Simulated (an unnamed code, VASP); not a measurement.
# One calculation of Ti2C, two programs

File INCAR:

```
PREC = Accurate
ENCUT = 520
EDIFF = 1E-6
ISMEAR = 0
SIGMA = 0.1
LREAL = F
LASPH = T
NELM = 60
ALGO = Normal
ISIF = 2
LWAVE = F
LCHARG = F
GGA = PS
NBANDS = 21
```

Contents of KPOINTS:

```
regular mesh
0
Gamma
  8 8 8
```

The input POSCAR:

```
Ti2C
1.0
    1.4761162702      0.8900916085      4.8379157671
   -1.5716777868      0.9006490665      4.8665503638
   -0.0386377315     -1.7868934050      4.8515221397
Ti C
2 1
Direct
    0.2496913355      0.2362156932      0.2622527162
    0.7543698795      0.7512932255      0.7547876511
    0.5125052711      0.5061852794      0.4972614912
```

Input for the unnamed code:

```yaml
crystal:
  lattice:
    - [1.4761162702, 0.8900916085, 4.8379157671]
    - [-1.5716777868, 0.9006490665, 4.8665503638]
    - [-0.0386377315, -1.786893405, 4.8515221397]
  atoms:
    - { symbol: Ti, position: [0.2496913355, 0.2362156932, 0.2622527162] }
    - { symbol: Ti, position: [0.7543698795, 0.7512932255, 0.7547876511] }
    - { symbol: C, position: [0.5125052711, 0.5061852794, 0.4972614912] }
basis:
  ecutwfc: 420
kpoints:
  mp_grid: { grid: [8, 8, 8] }
hamiltonian:
  xc: pbesol
scf:
  occupations: { method: gaussian, width: 0.1 }
output:
  forces: true
  stress: true
  eigenvalues: true
```

Change from the starting cell: kmesh displaced: [8, 8, 8] Gamma-centred.

Alike in both runs: task single point; functional PBEsol; k mesh 8 × 8 × 8; occupations gaussian, width 0.1 eV; no spin polarisation.

|  | VASP | unnamed code |
| --- | --- | --- |
| version | VASP 6.6.1 | unnamed code |
| potentials or method | VASP PAW PBE potentials, release 64 (Ti_sv, C), cutoff 520 eV | scalar-relativistic, plane waves, PAW |
| valence electrons in the cell | 28 | 28 |

```tsv
	VASP	unnamed code	unnamed code less VASP
gap on the k mesh at the Fermi level (eV)	none	none	-
pressure (GPa)	-7.2	-7.4	-0.14
traceless stress, the component that is largest in VASP (GPa)	3.93	3.93	-0.003
rms of the force components (eV/Å)	0.544	0.553	+0.0087
```

VASP's potentials were made for PBE, not for PBEsol. Atom by atom the forces differ by 0.012 eV/Å (rms over components). A gap of «none» marks a metal or a gap that the smearing closes.

Cost of the runs:

- unnamed code: 12 s of wall time on 1 thread of an Intel Xeon at 2.7 GHz, started by `dft run input.yaml --threads 1 --pin off --max-ram 2560MiB --backend cpu --events-out ev --progress --plain --runs-dir out`.

Each time is that of a single run on a shared host, so it is rough. A time includes anything else that the run computed. The unnamed code was a development build.
